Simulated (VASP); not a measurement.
# Pt (Fmmm) in VASP: notebook

Pt is run at these levels: PBEsol; tasks: single point.

Everything below comes from runs of VASP 6.6.1. Logs are shortened: lines on timing, memory, paths and dates and some standing lists are left out, and cuts for length are marked.

## Step 1: The cell of the first run

It takes space group Fmmm (No. 69, orthorhombic). Conventional cell: a = 3.168 Å, b = 4.313 Å, c = 4.649 Å, α = 90.00°, β = 90.00°, γ = 90.00°. Within 3.5 Å of Pt (site symmetry mmm) lie 14 Pt at 2.68 to 3.17 Å.

## Step 2: Single point, PBEsol (strain +0.0750 x Voigt [0, 0, 0, 0, 0, 1])

Input file INCAR:

```
SYSTEM = Pt
  ALGO = Fast
  EDIFF = 1E-7
  ENCUT = 520
  GGA = PS
  ISIF = 2
  ISMEAR = 0
  LASPH = .True.
  LCHARG = .True.
  LELF = .True.
  LREAL = .False.
  LVHAR = .True.
  LWAVE = .False.
  NBANDS = 11
  NELM = 80
  PREC = Accurate
  SIGMA = 0.15
```

Input file KPOINTS:

```
k-points
0
Gamma
  22 22 22
  0 0 0
```

Input file POSCAR:

```
Pt
1.0
   -1.5248117500      1.5248117500      1.5842200000
    1.5248117500     -1.5248117500      1.5842200000
    1.6436282500      1.6436282500     -1.5842200000
Pt
1
Direct
    0.0000000000      0.0000000000      0.0000000000
```

Potentials or basis: VASP PAW PBE potentials, release 64 (Pt).

Run with:

```bash
$ cat potpaw_PBE.64/Pt/POTCAR > POTCAR
$ mpirun -np 1 vasp_std > vasp.out
```

OUTCAR:

```text
SYSTEM = Pt
   EDIFF = 1E-7
   ENCUT = 520
   GGA = PS
   ISIF = 2
   ISMEAR = 0
   LASPH = .True.
   LREAL = .False.
   NELM = 80
   PREC = Accurate

 ion  position               nearest neighbor table
   1  0.000  0.000  0.000-

  LATTYP: Found a face centered orthorhombic cell.
 ALAT       =     3.1684400000
 B/A-ratio  =     1.3611805538
 C/A-ratio  =     1.4672465710

  Lattice vectors:

 A1 = (   3.1684400000,   0.1188165000,   0.0000000000)
 A2 = (   1.6436282500,   1.6436282500,   1.5842200000)
 A3 = (   1.5248117500,  -1.5248117500,   1.5842200000)

Analysis of symmetry for initial positions (statically):
=====================================================================
 Subroutine PRICEL returns:
 Original cell was already a primitive cell.

 Routine SETGRP: Setting up the symmetry group for a
 face centered orthorhombic supercell.

 Subroutine GETGRP returns: Found  8 space group operations
 (whereof  8 operations were pure point group operations)
 out of a pool of  8 trial point group operations.

The static configuration has the point symmetry D_2h.

Analysis of symmetry for dynamics (positions and initial velocities):
=====================================================================
 Subroutine PRICEL returns:
 Original cell was already a primitive cell.

 Routine SETGRP: Setting up the symmetry group for a
 face centered orthorhombic supercell.

 Subroutine GETGRP returns: Found  8 space group operations
 (whereof  8 operations were pure point group operations)
 out of a pool of  8 trial point group operations.

The dynamic configuration has the point symmetry D_2h.

 Subroutine INISYM returns: Found  8 space group operations
 (whereof  8 operations are pure point group operations),
 and found     1 'primitive' translations

----------------------------------------------------------------------------------------

                                     Primitive cell

  volume of cell :      15.8816

  direct lattice vectors                    reciprocal lattice vectors
    -1.524811750  1.524811750  1.584220000    -0.011852144  0.316057186  0.315612731
     1.524811750 -1.524811750  1.584220000     0.316057186 -0.011852144  0.315612731
     1.643628250  1.643628250 -1.584220000     0.304205041  0.304205041  0.000000000

  length of vectors
     2.675790491  2.675790491  2.812966523     0.446815414  0.446815414  0.430210895

  position of ions in fractional coordinates (direct lattice)
     0.000000000  0.000000000  0.000000000

  ion indices of the primitive-cell ions
   primitive index   ion index
[... 83 lines left out ...]
   PSTRESS=    0.0 pullay stress
   NELECT =      10.0000    total number of electrons
   NUPDOWN=      -1.0000    fix difference up-down
   EMIN   =  10.00;   EMAX   =-10.00  energy-range for DOS
   EFERMI =   0.00;   METHOD = LEGACY
   ISMEAR =     0;   SIGMA  =   0.15  broadening in eV -4-tet -1-fermi 0-gaus
   EFERMI_NEDOS =   21; number of points for ismear=-14 and -15
   IALGO  =     68    algorithm
   IMIX   =      4    mixing-type and parameters
     AMIX     =   0.40;   BMIX     =  1.00
     AMIX_MAG =   1.60;   BMIX_MAG =  1.00
  volume/ion in A,a.u.               =      15.88       107.17
  Fermi-wavevector in a.u.,A,eV,Ry     =   1.403168  2.651603 26.788252  1.968881
  Thomas-Fermi vector in A             =   2.525857
   LORBIT       =      0    0 simple, 1 ext, 2 COOP (PROOUT), +10 PAW based schemes
   GGA     = PS    functional components
   LHFCALC =     F    Hartree Fock is set to
   AEXX    =    0.0000 exact exchange contribution
   IVDW    =     0    specifies the selected vdW correction
   LEPSILON=     F    determine dielectric tensor
   LRPA    =     F    only Hartree local field effects (RPA)
 non-spin polarized calculation
 RMM-DIIS sequential band-by-band and
 Gauss-broadening in eV      SIGMA  =   0.15
  energy-cutoff  :      520.00
  volume of cell :       15.88
 maximum number of plane-waves:       448
   NGX =  9   NGY =  9   NGZ = 11

 number of electron      10.0000000 magnetization

 number of electron       9.9999999 magnetization

 Free energy of the ion-electron system (eV)
  ---------------------------------------------------
  ext. energy  EPLUGINS =         0.00000000
  ---------------------------------------------------
  free energy    TOTEN  =        -6.79128719 eV

  energy without entropy =       -6.77741901  energy(sigma->0) =       -6.78435310

 E-fermi :   9.9077     XC(G=0): -13.3118

 val. band max:        9.9063166962   @ k =  -0.0909   0.1364   0.3636
 cond. band min:       9.9087764304   @ k =  -0.1818  -0.3636   0.0909
 fundamental gap:      0.0024597343
 Fermi energy:         9.9077479927

 k-point     1 :       0.0000    0.0000    0.0000
  band No.  band energies     occupation
      1       0.4160      2.00000
      2       5.9219      2.00000
      3       6.3802      2.00000
      4       7.0004      2.00000
      5       8.9861      2.00000
      6       9.0780      2.00000
      7      26.3031      0.00000
      8      27.0483      0.00000
      9      27.6295      0.00000
     10      36.2992      0.00000
     11      36.8421      0.00000
[... 309 lines left out ...]
 k-point    24 :      -0.4545    0.0455    0.0000
  band No.  band energies     occupation
      1       3.4599      2.00000
      2       5.0992      2.00000
      3       8.4820      2.00000
      4       9.0248      2.00000
      5       9.4936      1.99991
      6      11.0666      0.00000
      7      17.2694      0.00000
      8      23.2474      0.00000
      9      26.2751      0.00000
     10      33.3305      0.00000
     11      34.2198      0.00000

 [... further k-points ...]

------------------------ aborting loop because EDIFF is reached ----------------------------------------

  FORCE on cell =-STRESS in cart. coord.  units (eV):
  Direction    XX          YY          ZZ          XY          YZ          ZX
  --------------------------------------------------------------------------------------
  -------------------------------------------------------------------------------------
  Total       -0.9615071     -0.9615071     -0.8774251     -1.0434894      0.0000000      0.0000000
  in kB      -96.9991133    -96.9991133    -88.5167251   -105.2696852      0.0000000      0.0000000
  external PRESSURE =     -94.1716506 kB  Pullay stress =       0.0000000 kB

 VOLUME and BASIS-vectors are now :
 -----------------------------------------------------------------------------
  energy-cutoff  :      520.00
  volume of cell :       15.88
      direct lattice vectors                 reciprocal lattice vectors
    -1.524811750  1.524811750  1.584220000    -0.011852144  0.316057186  0.315612731
     1.524811750 -1.524811750  1.584220000     0.316057186 -0.011852144  0.315612731
     1.643628250  1.643628250 -1.584220000     0.304205041  0.304205041  0.000000000

 POSITION                                       TOTAL-FORCE (eV/Angst)
 -----------------------------------------------------------------------------------
      0.00000      0.00000      0.00000        -0.000000     -0.000000      0.000000
 -----------------------------------------------------------------------------------
    total drift:                                0.000000      0.000000      0.000000

  FREE ENERGIE OF THE ION-ELECTRON SYSTEM (eV)
  ---------------------------------------------------
  free  energy   TOTEN  =        -6.7912871911 eV

  energy  without entropy=       -6.7774190141  energy(sigma->0) =       -6.78435310
```

OSZICAR:

```text
N       E                     dE             d eps       ncg     rms          rms(c)
DAV:   1     0.386538258267E+02    0.38654E+02   -0.53225E+03 34412   0.841E+02
DAV:   2    -0.661553893406E+01   -0.45269E+02   -0.43362E+02 38420   0.174E+02
DAV:   3    -0.722002390398E+01   -0.60448E+00   -0.60028E+00 39500   0.192E+01
DAV:   4    -0.722237036790E+01   -0.23465E-02   -0.23463E-02 38815   0.141E+00
DAV:   5    -0.722238949257E+01   -0.19125E-04   -0.19125E-04 39816   0.118E-01    0.113E+01
RMM:   6    -0.683051468156E+01    0.39187E+00   -0.40231E-01 33734   0.531E+00    0.577E+00
RMM:   7    -0.679485979669E+01    0.35655E-01   -0.63029E-02 35309   0.226E+00    0.238E+00
RMM:   8    -0.679162041576E+01    0.32394E-02   -0.77322E-03 36660   0.785E-01    0.606E-01
RMM:   9    -0.679127158584E+01    0.34883E-03   -0.95594E-04 39032   0.266E-01    0.444E-02
RMM:  10    -0.679128647708E+01   -0.14891E-04   -0.13660E-04 39283   0.893E-02    0.502E-02
RMM:  11    -0.679128691170E+01   -0.43462E-06   -0.15009E-05 41270   0.272E-02    0.101E-02
RMM:  12    -0.679128717571E+01   -0.26401E-06   -0.43784E-06 39903   0.149E-02    0.479E-03
RMM:  13    -0.679128724154E+01   -0.65829E-07   -0.10766E-06 36237   0.664E-03    0.468E-03
RMM:  14    -0.679128749283E+01   -0.25128E-06   -0.26774E-07 28149   0.367E-03    0.114E-02
RMM:  15    -0.679128719694E+01    0.29589E-06   -0.18487E-07 25804   0.387E-03    0.364E-04
RMM:  16    -0.679128719113E+01    0.58051E-08   -0.87963E-09 20827   0.803E-04
   1 F= -.67912872E+01 E0= -.67843531E+01  d E =-.138682E-01
```

stdout:

```text
POSCAR found type information on POSCAR Pt
 POSCAR found :  1 types and       1 ions
 scaLAPACK will be used
 -----------------------------------------------------------------------------
|                                                                             |
|                                                                             |
|     You enforced a specific xc type in the INCAR file but a different       |
|     I HOPE YOU KNOW WHAT YOU ARE DOING!                                     |
|                                                                             |
 -----------------------------------------------------------------------------

 LDA part: xc-table for (Slater+PW92), standard interpolation
 POSCAR, INCAR and KPOINTS ok, starting setup
 FFT: planning ... GRIDC
 FFT: planning ... GRID_SOFT
 FFT: planning ... GRID
 WAVECAR not read
 entering main loop
WARNING in EDDRMM: call to ZHEGV failed, returncode =   8  4     11
WARNING in EDDRMM: call to ZHEGV failed, returncode =   6  3     11
WARNING in EDDRMM: call to ZHEGV failed, returncode =   8  4     11
```

Run time: 2.2 min. Hardware: 1 thread of AMD EPYC 9R45 (Zen 5), shared host; peak memory 0.34 GiB.

What came out:

```
Free energy            : -6.7913 eV
Pressure               : -9.4 GPa
Band gap on the k mesh : zero (bands 5 and 6 overlap by 2.46 eV)
```

Stress tensor (GPa, compression positive):
```
 -9.70 -10.53   0.00
-10.53  -9.70   0.00
  0.00   0.00  -8.85
```

Levels at points of the mesh, in eV from the Fermi level:
```
           k point  band 3  band 4  band 5  band 6  band 7  band 8
(0.00, 0.00, 0.00)   -3.53   -2.91   -0.92   -0.83   16.40   17.14
(0.50, 0.00, 0.00)   -1.10   -0.63    0.25    1.02    6.31   12.97
(0.50, 0.50, 0.00)   -1.35   -1.01    0.80    1.40    7.20   12.81
(0.00, 0.00, 0.50)   -0.82   -0.29   -0.25    0.80    5.35   13.75
(0.50, 0.50, 0.50)    0.07    0.51    1.05    7.61    7.65    7.70
```

Caveat: the cell differs from its parent crystal (strain +0.0750 x Voigt [0, 0, 0, 0, 0, 1]); the cell stands under tension; the PAW data sets were made with another functional, which shifts forces and pressure a little; spin-orbit coupling is left out, which moves the levels of the heavy elements.

## Step 3: Single point, PBEsol (strain -0.0500 x Voigt [0, 0, 0, 0, 0, 1])

Input file INCAR:

```
ALGO     = Fast           # electronic algorithm
EDIFF    = 1E-7           # SCF threshold, eV
ENCUT    = 520            # plane-wave cutoff, eV
GGA      = PS             # functional
ISIF     = 2              # what is computed and relaxed
ISMEAR   = 0              # smearing method
LASPH    = T              # aspherical terms in the spheres
LCHARG   = F              # write CHGCAR
LREAL    = F              # projectors in reciprocal space
LWAVE    = F              # write WAVECAR
NBANDS   = 11             # bands
NELM     = 80             # most SCF steps
PREC     = Accurate       # precision mode
SIGMA    = 0.15           # smearing width, eV
```

Input file KPOINTS:

```
k-points
0
Gamma
  22 22 22
```

Input file POSCAR:

```
Pt
1.0
   -1.6238255000      1.6238255000      1.5842200000
    1.6238255000     -1.6238255000      1.5842200000
    1.5446145000      1.5446145000     -1.5842200000
Pt
1
Direct
    0.0000000000      0.0000000000      0.0000000000
```

Potentials or basis: VASP PAW PBE potentials, release 64 (Pt).

Run with:

```bash
$ cat potpaw_PBE.64/Pt/POTCAR > POTCAR
$ mpirun -np 1 vasp_std > vasp.out
```

It took 2.2 min on 1 thread of AMD EPYC 9R45 (Zen 5), shared host; peak memory 0.34 GiB.

It converged, with:

```yaml
Free_energy: -6.8124 eV
Pressure: -10.4 GPa
Band_gap_on_the_k_mesh: zero (bands 5 and 6 overlap by 2.34 eV)
```

Stress tensor (GPa, compression positive):
```
-10.55   7.10   0.00
  7.10 -10.55   0.00
  0.00   0.00 -10.16
```

Levels at points of the mesh, in eV from the Fermi level:
| k point | band 2 | band 3 | band 4 | band 5 | band 6 | band 7 | band 8 | band 9 |
| --- | --- | --- | --- | --- | --- | --- | --- | --- |
| (0.00, 0.00, 0.00) | -3.80 | -3.48 | -3.08 | -0.94 | -0.89 | 16.64 | 17.12 | 17.52 |
| (0.50, 0.00, 0.00) | -4.87 | -1.12 | -0.63 | 0.25 | 1.04 | 6.26 | 13.11 | 15.94 |
| (0.50, 0.50, 0.00) | -5.03 | -0.93 | -0.40 | -0.09 | 0.88 | 5.63 | 13.57 | 16.14 |
| (0.00, 0.00, 0.50) | -4.70 | -1.29 | -0.88 | 0.61 | 1.28 | 6.86 | 12.95 | 15.41 |
| (0.50, 0.50, 0.50) | -5.99 | 0.22 | 0.53 | 0.88 | 7.61 | 7.62 | 7.66 | 12.70 |

Caveat: the cell differs from its parent crystal (strain -0.0500 x Voigt [0, 0, 0, 0, 0, 1]); the cell stands under tension; the PAW data sets were made with another functional, which shifts forces and pressure a little; spin-orbit coupling is left out, which moves the levels of the heavy elements.

[end of part 1 of 2]
